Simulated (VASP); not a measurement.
# Mn (Fd-3m) in VASP: notebook

The runs below take Mn through single point, with r2SCAN.

All numbers are computed with VASP 6.6.1; they aren't measurements. Logs are shortened: lines on timing, memory, paths and dates and some standing lists are left out, and cuts for length are marked.

## (1) The cell of the first run

It takes space group Fd-3m (No. 227, cubic). The conventional cell has a = 4.691 Å, b = 4.691 Å, c = 4.691 Å, α = 90.00°, β = 90.00°, γ = 90.00°. Within 2.7 Å of Mn (site symmetry -43m) lie 4 Mn at 2.03 Å.

This isn't the form of Mn at room conditions, which is a 58-atom cubic cell.

## (2) Single point, r2SCAN (12.90 Å³/atom)

Input file POSCAR:

```
Mn
1.0
    0.0000000000      2.3454232894      2.3454232894
    2.3454232894      0.0000000000      2.3454232894
    2.3454232894      2.3454232894      0.0000000000
Mn
2
Direct
    0.1250000000      0.1250000000      0.1250000000
    0.8750000000      0.8750000000      0.8750000000
```

Input file INCAR.step1:

```
SYSTEM = Mn
ALGO = Normal
EDIFF = 1E-5
ENCUT = 750
GGA = PE
GGA_COMPAT = .False.
ISMEAR = -1
LASPH = .True.
LCHARG = .False.
LREAL = .False.
LWAVE = .True.
NBANDS = 22
NELM = 120
PREC = Accurate
SIGMA = 0.1
```

Input file INCAR.step2:

```
SYSTEM = Mn
ALGO = Normal
EDIFF = 1E-6
ENCUT = 750
GGA_COMPAT = .False.
ISIF = 2
ISMEAR = -1
ISTART = 1
LASPH = .True.
LCHARG = .True.
LELF = .True.
LMIXTAU = .True.
LREAL = .False.
LVHAR = .True.
LWAVE = .False.
METAGGA = R2SCAN
NBANDS = 22
NELM = 120
PREC = Accurate
SIGMA = 0.1
```

Input file KPOINTS:

```
k-points
0
Gamma
  13 13 13
  0 0 0
```

Potentials or basis: VASP PAW PBE potentials, release 64 (Mn_sv).

On the command line:

```
> cat potpaw_PBE.64/Mn_sv/POTCAR > POTCAR
> cp INCAR.step1 INCAR
> mpirun -np 1 vasp_std > vasp.out
> cp INCAR.step2 INCAR
> mpirun -np 1 vasp_std > vasp.out
```

OUTCAR:

```text
SYSTEM = Mn
   EDIFF = 1E-6
   ENCUT = 750
   ISIF = 2
   ISMEAR = -1
   ISTART = 1
   LASPH = .True.
   LREAL = .False.
   METAGGA = R2SCAN
   NELM = 120
   PREC = Accurate

 ion  position               nearest neighbor table
   1  0.125  0.125  0.125-   2 2.03   2 2.03   2 2.03   2 2.03
   2  0.875  0.875  0.875-   1 2.03   1 2.03   1 2.03   1 2.03

  LATTYP: Found a face centered cubic cell.
 ALAT       =     4.6908465788

  Lattice vectors:

 A1 = (   0.0000000000,   2.3454232894,   2.3454232894)
 A2 = (   2.3454232894,   0.0000000000,   2.3454232894)
 A3 = (   2.3454232894,   2.3454232894,   0.0000000000)

Analysis of symmetry for initial positions (statically):
=====================================================================
 Subroutine PRICEL returns:
 Original cell was already a primitive cell.

 Routine SETGRP: Setting up the symmetry group for a
 face centered cubic supercell.

 Subroutine GETGRP returns: Found 48 space group operations
 (whereof 12 operations were pure point group operations)
 out of a pool of 48 trial point group operations.

The static configuration has the point symmetry D_3d.
 The point group associated with its full space group is O_h .

Analysis of symmetry for dynamics (positions and initial velocities):
=====================================================================
 Subroutine PRICEL returns:
 Original cell was already a primitive cell.

 Routine SETGRP: Setting up the symmetry group for a
 face centered cubic supercell.

 Subroutine GETGRP returns: Found 48 space group operations
 (whereof 12 operations were pure point group operations)
 out of a pool of 48 trial point group operations.

The dynamic configuration has the point symmetry D_3d.
 The point group associated with its full space group is O_h .

 Subroutine INISYM returns: Found 48 space group operations
 (whereof 12 operations are pure point group operations),
 and found     1 'primitive' translations

----------------------------------------------------------------------------------------

                                     Primitive cell

  volume of cell :      25.8044

  direct lattice vectors                    reciprocal lattice vectors
     0.000000000  2.345423289  2.345423289    -0.213181135  0.213181135  0.213181135
     2.345423289  0.000000000  2.345423289     0.213181135 -0.213181135  0.213181135
     2.345423289  2.345423289  0.000000000     0.213181135  0.213181135 -0.213181135

  length of vectors
     3.316929425  3.316929425  3.316929425     0.369240558  0.369240558  0.369240558

  position of ions in fractional coordinates (direct lattice)
     0.125000000  0.125000000  0.125000000
     0.875000000  0.875000000  0.875000000

  ion indices of the primitive-cell ions
   primitive index   ion index
                 1           1
                 2           2

----------------------------------------------------------------------------------------

 KPOINTS: k-points

Automatic generation of k-mesh.
 Grid dimensions read from file:
 generate k-points for:   13   13   13

 Generating k-lattice:

  Cartesian coordinates                     Fractional coordinates (reciprocal lattice)
    -0.016398549  0.016398549  0.016398549     0.076923077  0.000000000  0.000000000
     0.016398549 -0.016398549  0.016398549     0.000000000  0.076923077  0.000000000
     0.016398549  0.016398549 -0.016398549     0.000000000  0.000000000  0.076923077

  Length of vectors
     0.028403120  0.028403120  0.028403120

  Shift w.r.t. Gamma in fractional coordinates (k-lattice)
     0.000000000  0.000000000  0.000000000

 Subroutine IBZKPT returns following result:
 ===========================================

 Found     84 irreducible k-points:

 Following reciprocal coordinates:
            Coordinates               Weight
  0.000000  0.000000  0.000000      1.000000
  0.076923  0.000000  0.000000      8.000000
  0.153846  0.000000  0.000000      8.000000
  0.230769  0.000000  0.000000      8.000000
  0.307692  0.000000  0.000000      8.000000
  0.384615  0.000000  0.000000      8.000000
[... 16 lines left out ...]
  0.384615  0.153846  0.000000     24.000000
  0.461538  0.153846  0.000000     24.000000
 [... further k-points ...]
   k-points           NKPTS =     84   k-points in BZ     NKDIM =     84   number of bands    NBANDS=     22
   number of dos      NEDOS =    301   number of ions     NIONS =      2
   total plane-waves  NPLWV =  27000
   dimension x,y,z NGX =    30 NGY =   30 NGZ =   30
   dimension x,y,z NGXF=    60 NGYF=   60 NGZF=   60
   ions per type =               2
   NGX,Y,Z   is equivalent  to a cutoff of  15.04, 15.04, 15.04 a.u.
   NGXF,Y,Z  is equivalent  to a cutoff of  30.07, 30.07, 30.07 a.u.
 SYSTEM =  Mn
   PREC   = accura    normal or accurate (medium, high low for compatibility)
   ISTART =      1    job   : 0-new  1-cont  2-samecut
   ICHARG =      0    charge: 1-file 2-atom 10-const
   ISPIN  =      1    spin polarized calculation?
   LNONCOLLINEAR =      F non collinear calculations
   LSORBIT =      F    spin-orbit coupling
   LASPH  =      T    aspherical Exc in radial PAW
   ENCUT  =  750.0 eV  55.12 Ry    7.42 a.u.   7.41  7.41  7.41*2*pi/ulx,y,z
   NELM   =    120;   NELMIN=  2; NELMDL=  0     # of ELM steps
   EDIFF  = 0.1E-05   stopping-criterion for ELM
   LREAL  =      F    real-space projection
   EDIFFG = 0.1E-04   stopping-criterion for IOM
   NSW    =      0    number of steps for IOM
   IBRION =     -1    ionic relax: 0-MD 1-quasi-New 2-CG
   NFREE  =      0    steps in history (QN), initial steepest desc. (CG)
   ISIF   =      2    stress and relaxation
   ISYM   =      2    0-nonsym 1-usesym 2-fastsym
   POTIM  = 0.5000    time-step for ionic-motion
   TEBEG  =    0.0;   TEEND  =   0.0 temperature during run
   PSTRESS=    0.0 pullay stress
   NELECT =      30.0000    total number of electrons
   NUPDOWN=      -1.0000    fix difference up-down
   EMIN   =  10.00;   EMAX   =-10.00  energy-range for DOS
   EFERMI =   0.00;   METHOD = LEGACY
   ISMEAR =    -1;   SIGMA  =   0.10  broadening in eV -4-tet -1-fermi 0-gaus
   EFERMI_NEDOS =   21; number of points for ismear=-14 and -15
   IALGO  =     38    algorithm
   IMIX   =      4    mixing-type and parameters
     AMIX     =   0.40;   BMIX     =  1.00
     AMIX_MAG =   1.60;   BMIX_MAG =  1.00
  volume/ion in A,a.u.               =      12.90        87.07
  Fermi-wavevector in a.u.,A,eV,Ry     =   1.721409  3.252991 40.317440  2.963248
  Thomas-Fermi vector in A             =   2.797666
   LORBIT       =      0    0 simple, 1 ext, 2 COOP (PROOUT), +10 PAW based schemes
   METAGGA = R2SCAN    functional components
   LHFCALC =     F    Hartree Fock is set to
   AEXX    =    0.0000 exact exchange contribution
   IVDW    =     0    specifies the selected vdW correction
   LEPSILON=     F    determine dielectric tensor
   LRPA    =     F    only Hartree local field effects (RPA)
 non-spin polarized calculation
  energy-cutoff  :      750.00
  volume of cell :       25.80
 maximum number of plane-waves:      1243
 NGX is ok and might be reduce to    30

 number of electron      30.0000016 magnetization

 Free energy of the ion-electron system (eV)
  ---------------------------------------------------
  ext. energy  EPLUGINS =         0.00000000
  ---------------------------------------------------
  free energy    TOTEN  =       -25.69901940 eV

  energy without entropy =      -25.65077939  energy(sigma->0) =      -25.67489939

 E-fermi :  10.6478     XC(G=0): -13.6068

 val. band max:       10.6452281078   @ k =  -0.3846   0.3846   0.0000
 cond. band min:      10.6504672582   @ k =   0.1538   0.0769   0.0000
 fundamental gap:      0.0052391505
 Fermi energy:        10.6478071445

 k-point     1 :       0.0000    0.0000    0.0000
  band No.  band energies     occupation
      1     -71.5818      2.00000
      2     -70.6797      2.00000
      3     -39.2788      2.00000
      4     -39.2788      2.00000
      5     -39.2788      2.00000
      6     -38.1293      2.00000
[... 14 lines left out ...]
     21      27.1911      0.00000
     22      27.1912      0.00000

 k-point     2 :       0.0769    0.0000    0.0000
  band No.  band energies     occupation
      1     -71.5723      2.00000
      2     -70.6898      2.00000
      3     -39.2878      2.00000
      4     -39.2878      2.00000
      5     -39.2789      2.00000
      6     -38.1303      2.00000
[... 14 lines left out ...]
     21      26.6572      0.00000
     22      26.6572      0.00000

 k-point     3 :       0.1538    0.0000    0.0000
  band No.  band energies     occupation
      1     -71.5446      2.00000
      2     -70.7189      2.00000
      3     -39.3119      2.00000
      4     -39.3119      2.00000
      5     -39.2794      2.00000
      6     -38.1326      2.00000
[... 14 lines left out ...]
     21      25.9406      0.00000
     22      25.9406      0.00000

 k-point     4 :       0.2308    0.0000    0.0000
  band No.  band energies     occupation
      1     -71.5019      2.00000
      2     -70.7636      2.00000
      3     -39.3442      2.00000
      4     -39.3442      2.00000
      5     -39.2811      2.00000
      6     -38.1351      2.00000
[... 14 lines left out ...]
     21      25.3107      0.00000
     22      25.3108      0.00000

 k-point     5 :       0.3077    0.0000    0.0000
  band No.  band energies     occupation
      1     -71.4500      2.00000
      2     -70.8177      2.00000
      3     -39.3769      2.00000
      4     -39.3769      2.00000
      5     -39.2839      2.00000
      6     -38.1364      2.00000
[... 417 lines left out ...]
 k-point    22 :       0.3077    0.1538    0.0000
  band No.  band energies     occupation
      1     -71.4524      2.00000
      2     -70.8152      2.00000
      3     -39.4258      2.00000
      4     -39.4157      2.00000
      5     -39.1612      2.00000
      6     -38.2551      2.00000
[... 14 lines left out ...]
     21      22.1151      0.00000
     22      23.5735      0.00000

 k-point    23 :       0.3846    0.1538    0.0000
  band No.  band energies     occupation
      1     -71.3994      2.00000
      2     -70.8700      2.00000
      3     -39.4667      2.00000
      4     -39.4398      2.00000
      5     -39.1419      2.00000
      6     -38.2737      2.00000
[... 14 lines left out ...]
     21      21.7815      0.00000
     22      22.6298      0.00000

 k-point    24 :       0.4615    0.1538    0.0000
  band No.  band energies     occupation
      1     -71.3515      2.00000
      2     -70.9194      2.00000
      3     -39.5003      2.00000
      4     -39.4515      2.00000
      5     -39.1305      2.00000
      6     -38.2838      2.00000
[... 14 lines left out ...]
     21      21.7332      0.00000
     22      21.8185      0.00000

 [... further k-points ...]

------------------------ aborting loop because EDIFF is reached ----------------------------------------

  FORCE on cell =-STRESS in cart. coord.  units (eV):
  Direction    XX          YY          ZZ          XY          YZ          ZX
  --------------------------------------------------------------------------------------
  -------------------------------------------------------------------------------------
  Total        4.2552746      4.2552746      4.2552746     -0.0000000      0.0000000     -0.0000000
  in kB      264.2070946    264.2070946    264.2070946     -0.0000000      0.0000000     -0.0000000
  external PRESSURE =     264.2070946 kB  Pullay stress =       0.0000000 kB

 VOLUME and BASIS-vectors are now :
 -----------------------------------------------------------------------------
  energy-cutoff  :      750.00
  volume of cell :       25.80
      direct lattice vectors                 reciprocal lattice vectors
     0.000000000  2.345423289  2.345423289    -0.213181135  0.213181135  0.213181135
     2.345423289  0.000000000  2.345423289     0.213181135 -0.213181135  0.213181135
     2.345423289  2.345423289  0.000000000     0.213181135  0.213181135 -0.213181135

 POSITION                                       TOTAL-FORCE (eV/Angst)
 -----------------------------------------------------------------------------------
      0.58636      0.58636      0.58636         0.000000      0.000000      0.000000
      4.10449      4.10449      4.10449        -0.000000     -0.000000     -0.000000
 -----------------------------------------------------------------------------------
    total drift:                               -0.000000      0.000000      0.000000

  FREE ENERGIE OF THE ION-ELECTRON SYSTEM (eV)
  ---------------------------------------------------
  free  energy   TOTEN  =       -25.6990193999 eV

  energy  without entropy=      -25.6507793852  energy(sigma->0) =      -25.67489939
```

Wall time 5.4 min (1 thread of Intel Xeon Platinum 8488C (Sapphire Rapids), shared host); peak memory 0.21 GiB.

What came out:

- Free energy: -25.6990 eV
- Pressure: 26.4 GPa
- Band gap on the k mesh: zero (bands 15 and 16 overlap by 0.68 eV)

Caveat: atoms lie so close that the PAW spheres overlap strongly, which falsifies energies and pressures; the cell stands under pressure; the PAW data sets were made with another functional, which shifts forces and pressure a little; the run has no spin polarisation.

## (3) Single point, r2SCAN (13.49 Å³/atom)

This run uses another cell than the first one, of 13.49 Å³/atom.

Input file POSCAR:

```
Mn
1.0
    0.0000000000      2.3804347689      2.3804347689
    2.3804347689      0.0000000000      2.3804347689
    2.3804347689      2.3804347689      0.0000000000
Mn
2
Direct
    0.1250000000      0.1250000000      0.1250000000
    0.8750000000      0.8750000000      0.8750000000
```

Input file INCAR.step1:

```
SYSTEM = Mn
  PREC = Accurate
  ENCUT = 750
  ISMEAR = -1
  SIGMA = 0.1
  LREAL = .FALSE.
  LASPH = .TRUE.
  NELM = 120
  NBANDS = 22
  GGA = PE
  ALGO = Normal
  EDIFF = 1E-5
  LWAVE = .TRUE.
  LCHARG = .FALSE.
  GGA_COMPAT = .FALSE.
```

Input file INCAR.step2:

```
SYSTEM = Mn
  PREC = Accurate
  ENCUT = 750
  EDIFF = 1E-6
  ISMEAR = -1
  SIGMA = 0.1
  LREAL = .FALSE.
  LASPH = .TRUE.
  NELM = 120
  ALGO = Normal
  ISIF = 2
  LWAVE = .FALSE.
  LCHARG = .TRUE.
  METAGGA = R2SCAN
  LMIXTAU = .TRUE.
  LELF = .TRUE.
  LVHAR = .TRUE.
  NBANDS = 22
  ISTART = 1
  GGA_COMPAT = .FALSE.
```

Input file KPOINTS:

```
Automatic mesh
0
G
  13 13 13
  0 0 0
```

Potentials or basis: VASP PAW PBE potentials, release 64 (Mn_sv).

On the command line:

```
> cat potpaw_PBE.64/Mn_sv/POTCAR > POTCAR
> cp INCAR.step1 INCAR
> mpirun -np 1 vasp_std > vasp.out
> cp INCAR.step2 INCAR
> mpirun -np 1 vasp_std > vasp.out
```

Wall time 4.3 min (1 thread of Intel Xeon Platinum 8488C (Sapphire Rapids), shared host); peak memory 0.21 GiB.

The run converged. Its results:

| Quantity | Value |
| --- | --- |
| Free energy | -25.8528 eV |
| Pressure | 15.7 GPa |
| Band gap on the k mesh | zero (bands 15 and 16 overlap by 0.66 eV) |

Levels at points of the mesh, in eV from the Fermi level:
```tsv
k point	band 13	band 14	band 15	band 16	band 17	band 18
(0.00, 0.00, 0.00)	-2.14	-2.14	0.51	0.51	0.51	2.82
```

Caveat: atoms lie so close that the PAW spheres overlap strongly, which falsifies energies and pressures; the cell stands under pressure; the PAW data sets were made with another functional, which shifts forces and pressure a little; the run has no spin polarisation. Spin polarisation is off, so any magnetic state and its effect on volume and gap are missing.

(Continued in part 2 of 2.)

The gap in the log of VASP goes by the Fermi energy; the results here count the filled bands.